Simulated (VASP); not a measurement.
# Pb in VASP: single point with PBE

Aim: the single point of Pb with PBE.

All numbers are computed with VASP 6.6.1; they aren't measurements. Logs are shortened: lines on timing, memory, paths and dates and some standing lists are left out, and cuts for length are marked.

## 1. The cell of the first run

The cell holds a slab with vacuum, 7 atoms: a = 3.563 Å, b = 5.039 Å, c = 26.690 Å, α = 90.00°, β = 90.00°, γ = 90.00°.

## 2. Single point, PBE

The input, INCAR:

```
PREC = Accurate ; ENCUT = 520
EDIFF = 1E-6 ; ISMEAR = -1
SIGMA = 0.1 ; LREAL = F
LASPH = T ; NELM = 60
ALGO = Normal ; ISIF = 2
LWAVE = F ; LCHARG = F
GGA = PE ; NBANDS = 58
```

The input, KPOINTS:

```
Automatic mesh
0
Gamma
  12 8 1
```

The input, POSCAR:

```
Pb
1.0
    3.5634551255      0.0000000000      0.0000000000
    0.0000000000      5.0394865674      0.0000000000
    0.0000000000      0.0000000000     26.6904000000
Pb
7
Direct
    0.0000000000      0.0000000000      0.3099304599
    0.5000000000      0.5000000000      0.3636526769
    0.0000000000      0.0000000000      0.4338071347
    0.5000000000      0.5000000000      0.4999999999
    0.0000000000      0.0000000000      0.5661928654
    0.5000000000      0.5000000000      0.6363473226
    0.0000000000      0.0000000000      0.6900695405
```

Potentials or basis: VASP PAW PBE potentials, release 64 (Pb_d).

On the command line:

```sh
cat potpaw_PBE.64/Pb_d/POTCAR > POTCAR
mpirun -np 1 vasp_std > vasp.out
```

OUTCAR:

```text
PREC = Accurate
   ENCUT = 520
   EDIFF = 1E-6
   ISMEAR = -1
   LREAL = F
   LASPH = T
   NELM = 60
   ISIF = 2
   GGA = PE

 ion  position               nearest neighbor table
   1  0.000  0.000  0.310-   3 3.31   2 3.40   2 3.40   2 3.40   2 3.40
   2  0.500  0.500  0.364-   1 3.40   1 3.40   1 3.40   1 3.40   3 3.61   3 3.61   3 3.61   3 3.61
                             4 3.64
   3  0.000  0.000  0.434-   1 3.31   5 3.53   4 3.56   4 3.56   4 3.56   4 3.56   2 3.61   2 3.61
                             2 3.61   2 3.61
   4  0.500  0.500  0.500-   3 3.56   3 3.56   3 3.56   3 3.56   5 3.56   5 3.56   5 3.56   5 3.56
                             6 3.64   2 3.64
   5  0.000  0.000  0.566-   7 3.31   3 3.53   4 3.56   4 3.56   4 3.56   4 3.56   6 3.61   6 3.61
                             6 3.61   6 3.61
   6  0.500  0.500  0.636-   7 3.40   7 3.40   7 3.40   7 3.40   5 3.61   5 3.61   5 3.61   5 3.61
                             4 3.64
   7  0.000  0.000  0.690-   5 3.31   6 3.40   6 3.40   6 3.40   6 3.40

  LATTYP: Found a simple orthorhombic cell.
 ALAT       =     3.5634551255
 B/A-ratio  =     1.4142135624
 C/A-ratio  =     7.4900339867

  Lattice vectors:

 A1 = (   3.5634551255,   0.0000000000,   0.0000000000)
 A2 = (   0.0000000000,   5.0394865674,   0.0000000000)
 A3 = (   0.0000000000,   0.0000000000,  26.6904000000)

Analysis of symmetry for initial positions (statically):
=====================================================================
 Subroutine PRICEL returns:
 Original cell was already a primitive cell.

 Routine SETGRP: Setting up the symmetry group for a
 simple orthorhombic supercell.

 Subroutine GETGRP returns: Found  8 space group operations
 (whereof  8 operations were pure point group operations)
 out of a pool of  8 trial point group operations.

The static configuration has the point symmetry D_2h.

Analysis of symmetry for dynamics (positions and initial velocities):
=====================================================================
 Subroutine PRICEL returns:
 Original cell was already a primitive cell.

 Routine SETGRP: Setting up the symmetry group for a
 simple orthorhombic supercell.

 Subroutine GETGRP returns: Found  8 space group operations
 (whereof  8 operations were pure point group operations)
 out of a pool of  8 trial point group operations.

The dynamic configuration has the point symmetry D_2h.

 Subroutine INISYM returns: Found  8 space group operations
 (whereof  8 operations are pure point group operations),
[... 103 lines left out ...]
   LASPH  =      T    aspherical Exc in radial PAW
   ENCUT  =  520.0 eV  38.22 Ry    6.18 a.u.   6.63  9.37 49.63*2*pi/ulx,y,z
   NELM   =     60;   NELMIN=  2; NELMDL= -5     # of ELM steps
   EDIFF  = 0.1E-05   stopping-criterion for ELM
   LREAL  =      F    real-space projection
[... 7 lines left out ...]
   TEBEG  =    0.0;   TEEND  =   0.0 temperature during run
   PSTRESS=    0.0 pullay stress
   NELECT =      98.0000    total number of electrons
   NUPDOWN=      -1.0000    fix difference up-down
   EMIN   =  10.00;   EMAX   =-10.00  energy-range for DOS
   EFERMI =   0.00;   METHOD = LEGACY
   ISMEAR =    -1;   SIGMA  =   0.10  broadening in eV -4-tet -1-fermi 0-gaus
   EFERMI_NEDOS =   21; number of points for ismear=-14 and -15
   IALGO  =     38    algorithm
   IMIX   =      4    mixing-type and parameters
     AMIX     =   0.40;   BMIX     =  1.00
     AMIX_MAG =   1.60;   BMIX_MAG =  1.00
  volume/ion in A,a.u.               =      68.47       462.07
  Fermi-wavevector in a.u.,A,eV,Ry     =   0.964449  1.822544 12.655623  0.930162
  Thomas-Fermi vector in A             =   2.094081
   LORBIT       =      0    0 simple, 1 ext, 2 COOP (PROOUT), +10 PAW based schemes
   GGA     = PE    functional components
   LHFCALC =     F    Hartree Fock is set to
   AEXX    =    0.0000 exact exchange contribution
   IVDW    =     0    specifies the selected vdW correction
   LEPSILON=     F    determine dielectric tensor
   LRPA    =     F    only Hartree local field effects (RPA)
 non-spin polarized calculation
  energy-cutoff  :      520.00
  volume of cell :      479.31
 maximum number of plane-waves:     12961
 NGX is ok and might be reduce to    28

 number of electron      98.0000019 magnetization

 Free energy of the ion-electron system (eV)
  ---------------------------------------------------
  ext. energy  EPLUGINS =         0.00000000
  ---------------------------------------------------
  free energy    TOTEN  =       -24.25768207 eV

  energy without entropy =      -24.11838352  energy(sigma->0) =      -24.18803279

 E-fermi :   1.1426     XC(G=0):  -5.1798

 val. band max:        1.1154443459   @ k =   0.0833   0.5000   0.0000
 cond. band min:       1.1443798276   @ k =   0.1667   0.0000   0.0000
 fundamental gap:      0.0289354816
 Fermi energy:         1.1425908097

 k-point     1 :       0.0000    0.0000    0.0000
  band No.  band energies     occupation
      1     -16.0236      2.00000
      2     -15.9766      2.00000
      3     -15.9609      2.00000
      4     -15.9304      2.00000
      5     -15.9033      2.00000
      6     -15.8992      2.00000
[... 1453 lines left out ...]
     57       4.2719      0.00000
     58       4.7862      0.00000

 [... further k-points ...]

------------------------ aborting loop because EDIFF is reached ----------------------------------------

  FORCE on cell =-STRESS in cart. coord.  units (eV):
  Direction    XX          YY          ZZ          XY          YZ          ZX
  --------------------------------------------------------------------------------------
  -------------------------------------------------------------------------------------
  Total       -0.6068534      0.0388671     -0.0899837      0.0000000      0.0000000      0.0000000
  in kB       -2.0285311      0.1299212     -0.3007890      0.0000000      0.0000000      0.0000000
  external PRESSURE =      -0.7331330 kB  Pullay stress =       0.0000000 kB

 VOLUME and BASIS-vectors are now :
 -----------------------------------------------------------------------------
  energy-cutoff  :      520.00
  volume of cell :      479.31
      direct lattice vectors                 reciprocal lattice vectors
     3.563455125  0.000000000  0.000000000     0.280626517  0.000000000  0.000000000
     0.000000000  5.039486567  0.000000000     0.000000000  0.198432913  0.000000000
     0.000000000  0.000000000 26.690400000     0.000000000  0.000000000  0.037466655

 POSITION                                       TOTAL-FORCE (eV/Angst)
 -----------------------------------------------------------------------------------
      0.00000      0.00000      8.27217        -0.000000     -0.000000     -0.003452
      1.78173      2.51974      9.70604         0.000000     -0.000000     -0.000045
      0.00000      0.00000     11.57849         0.000000     -0.000000      0.004890
      1.78173      2.51974     13.34520         0.000000     -0.000000      0.000000
      0.00000      0.00000     15.11191         0.000000      0.000000     -0.004890
      1.78173      2.51974     16.98436         0.000000     -0.000000      0.000045
      0.00000      0.00000     18.41823         0.000000      0.000000      0.003452
 -----------------------------------------------------------------------------------
    total drift:                                0.000000      0.000000      0.000005

  FREE ENERGIE OF THE ION-ELECTRON SYSTEM (eV)
  ---------------------------------------------------
  free  energy   TOTEN  =       -24.2576820690 eV

  energy  without entropy=      -24.1183835195  energy(sigma->0) =      -24.18803279
```

OSZICAR:

```text
N       E                     dE             d eps       ncg     rms          rms(c)
DAV:   1     0.116349988309E+04    0.11635E+04   -0.45223E+04  4260   0.161E+03
DAV:   2     0.981274884999E+02   -0.10654E+04   -0.10473E+04  4262   0.465E+02
DAV:   3    -0.179540499000E+02   -0.11608E+03   -0.11414E+03  4716   0.205E+02
[... 16 lines left out ...]
DAV:  20    -0.242576527152E+02   -0.29443E-04   -0.19072E-06  2768   0.794E-03    0.993E-04
DAV:  21    -0.242576709351E+02   -0.18220E-04   -0.13388E-06  2714   0.111E-02    0.663E-04
DAV:  22    -0.242576794496E+02   -0.85145E-05   -0.97544E-07  2772   0.562E-03    0.769E-04
DAV:  23    -0.242576817633E+02   -0.23137E-05   -0.18874E-07  2744   0.404E-03    0.227E-04
DAV:  24    -0.242576820690E+02   -0.30567E-06   -0.40648E-08  2548   0.238E-03
   1 F= -.24257682E+02 E0= -.24188033E+02  d E =-.139299E+00
```

Run time: 13 min. Hardware: 1 thread of Intel Xeon 6975P-C (Granite Rapids), shared host; peak memory 0.94 GiB.

Results:

```yaml
Free_energy: -24.2577 eV
Largest_force: 0.005 eV/Å
Band_gap_on_the_k_mesh: zero (bands 49 and 50 overlap by 2.60 eV)
```

Forces on the atoms (eV/Å):
```
Pb   0.000  0.000 -0.003
Pb   0.000  0.000  0.000
Pb   0.000  0.000  0.005
Pb   0.000  0.000  0.000
Pb   0.000  0.000 -0.005
Pb   0.000  0.000  0.000
Pb   0.000  0.000  0.003
```

Caveat: there is no dipole correction, which matters where the two faces differ; spin-orbit coupling is left out, which moves the levels of the heavy elements.

The gap in the log of VASP goes by the Fermi energy; the results here count the filled bands.